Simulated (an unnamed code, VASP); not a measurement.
Two plane-wave programs on Sr

Contents of INCAR:

```
PREC     = Accurate       # precision mode
ENCUT    = 520            # plane-wave cutoff, eV
EDIFF    = 1E-7           # SCF threshold, eV
ISMEAR   = 0              # smearing method
SIGMA    = 0.15           # smearing width, eV
LREAL    = False          # projectors in reciprocal space
LASPH    = True           # aspherical terms in the spheres
NELM     = 100            # most SCF steps
ALGO     = Fast           # electronic algorithm
ISIF     = 2              # what is computed and relaxed
LWAVE    = False          # write WAVECAR
LCHARG   = True           # write CHGCAR
GGA      = PS             # functional
LELF     = True           # ELF
LVHAR    = True         
NBANDS   = 17             # bands
```

KPOINTS

```
regular mesh
0
Gamma
  12 12 8
```

File POSCAR:

```
Sr
1.0
    4.1376002118      0.0000000000      0.0000000000
   -2.0688001059      3.5832668942      0.0000000000
    0.0000000000      0.0000000000      6.4860000000
Sr
2
Direct
    0.3333333333      0.6666666667      0.2500000000
    0.6666666667      0.3333333333      0.7500000000
```

Input for the unnamed code:

```yaml
crystal:
  lattice:
    - [4.1376002118, 0.0, 0.0]
    - [-2.0688001059, 3.5832668942, 0.0]
    - [0.0, 0.0, 6.486]
  atoms:
    - { symbol: Sr, position: [0.3333333333, 0.6666666667, 0.25] }
    - { symbol: Sr, position: [0.6666666667, 0.3333333333, 0.75] }
basis:
  ecutwfc: 420
kpoints:
  mp_grid: { grid: [12, 12, 8] }
hamiltonian:
  xc: pbesol
scf:
  occupations: { method: gaussian, width: 0.15 }
output:
  forces: true
  stress: true
  eigenvalues: true
  write_density: true
  write_potential: true
  elf: true
  volumetric_format: npy
```

Change from the starting cell: strain -0.040 along x and y, -0.080 along z, atoms carried along.

Alike in both runs: task single point; functional PBEsol; k mesh 12 × 12 × 8; occupations gaussian, width 0.15 eV; no spin polarisation.

|  | VASP | unnamed code |
| --- | --- | --- |
| version | VASP 6.6.1 | unnamed code |
| potentials or method | VASP PAW PBE potentials, release 64 (Sr_sv) | scalar-relativistic, plane waves, PAW |
| plane-wave cutoff (eV) | 520 | 420 |
| valence electrons in the cell | 20 | 20 |

The unnamed code gave:

- gap on the k mesh at the Fermi level (eV): none
- pressure (GPa): 1.2
- traceless stress, the component that is largest in VASP (GPa): 0.87

Task: Estimate VASP's values.

Result: gap on the k mesh at the Fermi level (eV): none; pressure (GPa): 1.2; traceless stress, the component that is largest in VASP (GPa): 0.88.

VASP's potentials were made for PBE, not for PBEsol. A gap of «none» marks a metal or a gap that the smearing closes. With one functional, cell and mesh, what is left measures potentials, basis and numerics.

Cost of the runs:

- unnamed code: 9.4 s of wall time on 1 thread of an Arm Neoverse V1, started by `dft run input.yaml --threads 1 --pin off --max-ram 2560MiB --backend cpu --events-out ev --progress --plain --runs-dir out`.

Each time is that of a single run on a host shared with other jobs, which can slow it. A run may also have computed things that aren't shown. The unnamed code was a development build.
